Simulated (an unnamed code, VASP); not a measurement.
# SrOs2: VASP beside the unnamed code

Contents of INCAR:

```
SYSTEM = SrOs2
  PREC = Accurate
  ENCUT = 600
  EDIFF = 1E-6
  ISMEAR = 0
  SIGMA = 0.1
  LREAL = .FALSE.
  LASPH = .TRUE.
  NELM = 100
  ALGO = Fast
  ISIF = 3
  LWAVE = .FALSE.
  LCHARG = .FALSE.
  GGA = PE
  IBRION = 2
  NSW = 100
  EDIFFG = -0.01
```

KPOINTS

```
regular mesh
0
G
  12 12 10
  0 0 0
```

The input POSCAR:

```
SrOs2
1.0
    4.1319660376      0.0000000000      0.0000000000
   -2.0659830188      3.5783875562      0.0000000000
    0.0000000000      0.0000000000      5.0588759166
Sr Os
1 2
Direct
    0.0000000000      0.0000000000      0.0000000000
    0.3333333333      0.6666666667      0.4863468482
    0.6666666667      0.3333333333      0.5136531518
```

Input for the unnamed code:

```yaml
crystal:
  lattice:
    - [4.1319660376, 0.0, 0.0]
    - [-2.0659830188, 3.5783875562, 0.0]
    - [0.0, 0.0, 5.0588759166]
  atoms:
    - { symbol: Sr, position: [0.0, 0.0, 0.0] }
    - { symbol: Os, position: [0.3333333333, 0.6666666667, 0.4863468482] }
    - { symbol: Os, position: [0.6666666667, 0.3333333333, 0.5136531518] }
basis:
  ecutwfc: 420
kpoints:
  mp_grid: { grid: [12, 12, 10] }
hamiltonian:
  xc: pbe
scf:
  occupations: { method: gaussian, width: 0.1 }
output:
  forces: true
  stress: true
  eigenvalues: true
relax:
  adjacent_minimum: "off"
  f_tol: 0.01
  max_steps: 80
  cell: { stress_tol: 0.05 }
```

Change from the starting cell: species swapped into the ZrSe2 type (P-3m1, No. 164).

Alike in both runs: task relaxation of cell and atoms; functional PBE; k mesh 12 × 12 × 10; occupations gaussian, width 0.1 eV; no spin polarisation.

```csv
,VASP,unnamed code
version,VASP 6.6.1,unnamed code
potentials or method,"VASP PAW PBE potentials, release 64 (Sr_sv, Os)","scalar-relativistic, plane waves, PAW"
plane-wave cutoff (eV),600,420
valence electrons in the cell,26,42
```

|  | VASP | unnamed code | unnamed code less VASP |
| --- | --- | --- | --- |
| gap on the k mesh at the Fermi level, each at its own relaxed structure (eV) | none | none | - |
| relaxed volume (Å³/atom) | 24.74 | 24.79 | +0.042 |
| relaxed length of the cell vector where the two differ most in proportion (Å) | 4.115 | 4.121 | +0.0064 |

A gap of «none» marks a metal or a gap that the smearing closes. VASP's potentials hold 26 valence electrons a cell and the unnamed code's 42, so a difference there can come from the potentials and not from the codes.

Neither program's run includes spin-orbit coupling.

Run times:

|  | VASP | unnamed code |
| --- | --- | --- |
| wall time | not given | 92 s |
| run on | 1 core | 1 thread |
| processor | Intel Xeon 6975P-C (Granite Rapids) | Arm Neoverse V1 |
| launch command | `mpirun -np 1 vasp_std > vasp.out` | `dft run input.yaml --threads 1 --pin off --max-ram 2048MiB --backend cpu --events-out ev --progress --plain --runs-dir out` |

Each run was timed once on a shared host, so it is rough. The unnamed code's time covers its whole relaxation, of 6 steps. The unnamed code was a development build. These times show the scale of the cost.
